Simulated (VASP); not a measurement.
# N2 in VASP: relaxation of the atoms with LDA

Aim: the relaxation of the atoms of N2 with LDA.

All numbers are computed with VASP 6.6.1; they aren't measurements. Logs are shortened: lines on timing, memory, paths and dates and some standing lists are left out, and cuts for length are marked.

## 1. The cell of the first run

The cell holds a molecule in a box, 2 atoms: a = 11.000 Å, b = 11.000 Å, c = 11.000 Å, α = 90.00°, β = 90.00°, γ = 90.00°.

## 2. Relaxation of the atoms, LDA

File INCAR:

```
PREC = Accurate ; ENCUT = 520
EDIFF = 1E-7 ; ISMEAR = 0
SIGMA = 0.01 ; LREAL = F
LASPH = T ; NELM = 120
ALGO = Normal ; ISIF = 2
LWAVE = F ; LCHARG = F
IBRION = 2 ; NSW = 80
EDIFFG = -0.005 ; GGA_COMPAT = F
NELMIN = 4 ; NELMDL = -8
```

File KPOINTS:

```
regular mesh
0
Gamma
  1 1 1
```

File POSCAR:

```
N
1.0
   11.0000000000      0.0000000000      0.0000000000
    0.0000000000     11.0000000000      0.0000000000
    0.0000000000      0.0000000000     11.0000000000
N
2
Direct
    0.5000000000      0.5000000000      0.5500000000
    0.5000000000      0.5000000000      0.4500000000
```

Potentials or basis: VASP PAW LDA potentials, release 64 (N).

The run is started by

```
cat potpaw_LDA.64/N/POTCAR > POTCAR
mpirun -np 1 vasp_gam > vasp.out
```

OUTCAR:

```text
PREC = Accurate
   ENCUT = 520
   EDIFF = 1E-7
   ISMEAR = 0
   LREAL = F
   LASPH = T
   NELM = 120
   ISIF = 2
   IBRION = 2
   NSW = 80
   EDIFFG = -0.005
   NELMIN = 4
   NELMDL = -8

 ion  position               nearest neighbor table
   1  0.500  0.500  0.550-   2 1.10
   2  0.500  0.500  0.450-   1 1.10

  LATTYP: Found a simple cubic cell.
 ALAT       =    11.0000000000

  Lattice vectors:

 A1 = (  11.0000000000,   0.0000000000,   0.0000000000)
 A2 = (   0.0000000000,  11.0000000000,   0.0000000000)
 A3 = (   0.0000000000,   0.0000000000,  11.0000000000)

Analysis of symmetry for initial positions (statically):
=====================================================================
 Subroutine PRICEL returns:
 Original cell was already a primitive cell.

 Routine SETGRP: Setting up the symmetry group for a
 simple cubic supercell.

 Subroutine GETGRP returns: Found 16 space group operations
 (whereof 16 operations were pure point group operations)
 out of a pool of 48 trial point group operations.

The static configuration has the point symmetry D_4h.

Analysis of symmetry for dynamics (positions and initial velocities):
=====================================================================
 Subroutine PRICEL returns:
 Original cell was already a primitive cell.

 Routine SETGRP: Setting up the symmetry group for a
 simple cubic supercell.

 Subroutine GETGRP returns: Found 16 space group operations
 (whereof 16 operations were pure point group operations)
 out of a pool of 48 trial point group operations.

The dynamic configuration has the point symmetry D_4h.

 Subroutine INISYM returns: Found 16 space group operations
 (whereof 16 operations are pure point group operations),
 and found     1 'primitive' translations

----------------------------------------------------------------------------------------

                                     Primitive cell

  volume of cell :    1331.0000

  direct lattice vectors                    reciprocal lattice vectors
    11.000000000  0.000000000  0.000000000     0.090909091  0.000000000  0.000000000
     0.000000000 11.000000000  0.000000000     0.000000000  0.090909091  0.000000000
     0.000000000  0.000000000 11.000000000     0.000000000  0.000000000  0.090909091

  length of vectors
    11.000000000 11.000000000 11.000000000     0.090909091  0.090909091  0.090909091

  position of ions in fractional coordinates (direct lattice)
     0.500000000  0.500000000  0.550000000
     0.500000000  0.500000000  0.450000000

  ion indices of the primitive-cell ions
   primitive index   ion index
                 1           1
                 2           2

----------------------------------------------------------------------------------------

 KPOINTS: regular mesh

Automatic generation of k-mesh.
 Grid dimensions read from file:
 generate k-points for:    1    1    1

 Generating k-lattice:

  Cartesian coordinates                     Fractional coordinates (reciprocal lattice)
     0.090909091  0.000000000  0.000000000     1.000000000  0.000000000  0.000000000
     0.000000000  0.090909091  0.000000000     0.000000000  1.000000000  0.000000000
     0.000000000  0.000000000  0.090909091     0.000000000  0.000000000  1.000000000

  Length of vectors
     0.090909091  0.090909091  0.090909091

  Shift w.r.t. Gamma in fractional coordinates (k-lattice)
     0.000000000  0.000000000  0.000000000

 Subroutine IBZKPT returns following result:
 ===========================================

 Found      1 irreducible k-points:

 Following reciprocal coordinates:
            Coordinates               Weight
  0.000000  0.000000  0.000000      1.000000
   k-points           NKPTS =      1   k-points in BZ     NKDIM =      1   number of bands    NBANDS=      9
   number of dos      NEDOS =    301   number of ions     NIONS =      2
   total plane-waves  NPLWV = 592704
   dimension x,y,z NGX =    84 NGY =   84 NGZ =   84
   dimension x,y,z NGXF=   168 NGYF=  168 NGZF=  168
   ions per type =               2
   NGX,Y,Z   is equivalent  to a cutoff of  12.70, 12.70, 12.70 a.u.
   NGXF,Y,Z  is equivalent  to a cutoff of  25.39, 25.39, 25.39 a.u.
 SYSTEM =  unknown system
   PREC   = accura    normal or accurate (medium, high low for compatibility)
   ISTART =      0    job   : 0-new  1-cont  2-samecut
   ICHARG =      2    charge: 1-file 2-atom 10-const
   ISPIN  =      1    spin polarized calculation?
   LNONCOLLINEAR =      F non collinear calculations
   LSORBIT =      F    spin-orbit coupling
   LASPH  =      T    aspherical Exc in radial PAW
   ENCUT  =  520.0 eV  38.22 Ry    6.18 a.u.  20.45 20.45 20.45*2*pi/ulx,y,z
   NELM   =    120;   NELMIN=  4; NELMDL= -8     # of ELM steps
   EDIFF  = 0.1E-06   stopping-criterion for ELM
   LREAL  =      F    real-space projection
   EDIFFG = -.5E-02   stopping-criterion for IOM
   NSW    =     80    number of steps for IOM
   IBRION =      2    ionic relax: 0-MD 1-quasi-New 2-CG
   NFREE  =      1    steps in history (QN), initial steepest desc. (CG)
   ISIF   =      2    stress and relaxation
   ISYM   =      2    0-nonsym 1-usesym 2-fastsym
   POTIM  = 0.5000    time-step for ionic-motion
   TEBEG  =    0.0;   TEEND  =   0.0 temperature during run
   PSTRESS=    0.0 pullay stress
   NELECT =      10.0000    total number of electrons
   NUPDOWN=      -1.0000    fix difference up-down
   EMIN   =  10.00;   EMAX   =-10.00  energy-range for DOS
   EFERMI =   0.00;   METHOD = LEGACY
   ISMEAR =     0;   SIGMA  =   0.01  broadening in eV -4-tet -1-fermi 0-gaus
   EFERMI_NEDOS =   21; number of points for ismear=-14 and -15
   IALGO  =     38    algorithm
   IMIX   =      4    mixing-type and parameters
     AMIX     =   0.40;   BMIX     =  1.00
     AMIX_MAG =   1.60;   BMIX_MAG =  1.00
  volume/ion in A,a.u.               =     665.50      4491.02
  Fermi-wavevector in a.u.,A,eV,Ry     =   0.320638  0.605919  1.398801  0.102809
  Thomas-Fermi vector in A             =   1.207429
   LORBIT       =      0    0 simple, 1 ext, 2 COOP (PROOUT), +10 PAW based schemes
   GGA     = CA    functional components
   LHFCALC =     F    Hartree Fock is set to
   AEXX    =    0.0000 exact exchange contribution
   IVDW    =     0    specifies the selected vdW correction
   LEPSILON=     F    determine dielectric tensor
   LRPA    =     F    only Hartree local field effects (RPA)
 conjugate gradient relaxation of ions
 non-spin polarized calculation
 Gauss-broadening in eV      SIGMA  =   0.01
  energy-cutoff  :      520.00
  volume of cell :     1331.00
 maximum number of plane-waves:     17913
 NGX is ok and might be reduce to    84

--------------------------------------- Ionic step        1  -------------------------------------------

 number of electron      10.0000000 magnetization

 number of electron       9.9999999 magnetization

 Free energy of the ion-electron system (eV)
  ---------------------------------------------------
  ext. energy  EPLUGINS =         0.00000000
  ---------------------------------------------------
  free energy    TOTEN  =       -17.48920201 eV

  energy without entropy =      -17.48920201  energy(sigma->0) =      -17.48920201

------------------------ aborting loop because EDIFF is reached ----------------------------------------

  FORCE on cell =-STRESS in cart. coord.  units (eV):
  Direction    XX          YY          ZZ          XY          YZ          ZX
  --------------------------------------------------------------------------------------
  -------------------------------------------------------------------------------------
  Total       -0.0362016     -0.0362016      0.4627102      0.0000000     -0.0000000      0.0000000
  in kB       -0.0435773     -0.0435773      0.5569825      0.0000000     -0.0000000      0.0000000
  external PRESSURE =       0.1566093 kB  Pullay stress =       0.0000000 kB

 VOLUME and BASIS-vectors are now :
 -----------------------------------------------------------------------------
  energy-cutoff  :      520.00
  volume of cell :     1331.00
      direct lattice vectors                 reciprocal lattice vectors
    11.000000000  0.000000000  0.000000000     0.090909091  0.000000000  0.000000000
     0.000000000 11.000000000  0.000000000     0.000000000  0.090909091  0.000000000
     0.000000000  0.000000000 11.000000000     0.000000000  0.000000000  0.090909091
[... 37 lines left out ...]
 POSITION                                       TOTAL-FORCE (eV/Angst)
 -----------------------------------------------------------------------------------
      5.50000      5.50000      6.07163         0.000000      0.000000     -5.295047
      5.50000      5.50000      4.92837         0.000000     -0.000000      5.295047
 -----------------------------------------------------------------------------------
    total drift:                                0.000000     -0.000000      0.000000

  FREE ENERGIE OF THE ION-ELECTRON SYSTEM (eV)
  ---------------------------------------------------
  free  energy   TOTEN  =       -17.3772635404 eV

  energy  without entropy=      -17.3772635404  energy(sigma->0) =      -17.37726354

--------------------------------------- Ionic step        3  -------------------------------------------

 number of electron       9.9999999 magnetization

 Free energy of the ion-electron system (eV)
  ---------------------------------------------------
  ext. energy  EPLUGINS =         0.00000000
  ---------------------------------------------------
  free energy    TOTEN  =       -17.48984864 eV

  energy without entropy =      -17.48984864  energy(sigma->0) =      -17.48984864

 E-fermi : -10.1686     XC(G=0):  -0.4371

 val. band max:      -10.2541617377   @ k =   0.0000   0.0000   0.0000
 cond. band min:      -2.1676922678   @ k =   0.0000   0.0000   0.0000
 fundamental gap:      8.0864694699
 Fermi energy:       -10.1686156265

 k-point     1 :       0.0000    0.0000    0.0000
  band No.  band energies     occupation
      1     -28.2553      2.00000
      2     -13.3102      2.00000
      3     -11.7714      2.00000
      4     -11.7714      2.00000
      5     -10.2542      2.00000
      6      -2.1677      0.00000
      7      -2.1677      0.00000
      8      -0.1244      0.00000
      9       0.9993      0.00000

------------------------ aborting loop because EDIFF is reached ----------------------------------------

  FORCE on cell =-STRESS in cart. coord.  units (eV):
  Direction    XX          YY          ZZ          XY          YZ          ZX
  --------------------------------------------------------------------------------------
  -------------------------------------------------------------------------------------
  Total       -0.0359875     -0.0359875     -0.0333138      0.0000000      0.0000000      0.0000000
  in kB       -0.0433196     -0.0433196     -0.0401012      0.0000000      0.0000000      0.0000000
  external PRESSURE =      -0.0422468 kB  Pullay stress =       0.0000000 kB
[... 10 lines left out ...]
 POSITION                                       TOTAL-FORCE (eV/Angst)
 -----------------------------------------------------------------------------------
      5.50000      5.50000      6.05146         0.000000      0.000000     -0.002628
      5.50000      5.50000      4.94854         0.000000      0.000000      0.002628
 -----------------------------------------------------------------------------------
    total drift:                                0.000000     -0.000000      0.000000

  FREE ENERGIE OF THE ION-ELECTRON SYSTEM (eV)
  ---------------------------------------------------
  free  energy   TOTEN  =       -17.4898486381 eV

  energy  without entropy=      -17.4898486381  energy(sigma->0) =      -17.48984864

 reached required accuracy - stopping structural energy minimisation
```

Wall time 75 s (1 thread of Intel Xeon 8481C, shared host); peak memory 0.61 GiB.

What came out:

* Free energy: -17.4898 eV
* Energy gained by relaxing: 0.3 meV/atom
* Ionic steps: 3
* Gap between the frontier levels: 8.09 eV

Forces in eV/Å, atoms in the order of the input:
```
N    0.000  0.000 -0.003
N    0.000  0.000  0.003
```

The path:
```csv
step,energy change (eV),largest force (eV/Å),pressure (GPa)
1,0.0000,0.4484,0.02
2,0.1119,5.2950,-0.25
3,-0.0006,0.0026,0.00
```

Final structure:
```cif
data_structure
_symmetry_space_group_name_H-M 'P 1'
_symmetry_Int_Tables_number 1
_cell_length_a 11.0000
_cell_length_b 11.0000
_cell_length_c 11.0000
_cell_angle_alpha 90.000
_cell_angle_beta 90.000
_cell_angle_gamma 90.000
_cell_volume 1331.00
loop_
_atom_site_label
_atom_site_type_symbol
_atom_site_fract_x
_atom_site_fract_y
_atom_site_fract_z
_atom_site_occupancy
N1 N 0.50000 0.50000 0.55013 1
N2 N 0.50000 0.50000 0.44987 1
```

Levels at points of the mesh, in eV from the valence-band top:
```csv
k point,band 3,band 4,band 5,band 6,band 7,band 8
"(0.00, 0.00, 0.00)",-1.52,-1.52,0.00,8.09,8.09,10.13
```

Caveat: the standard files for N, O and F lose accuracy on very short bonds.
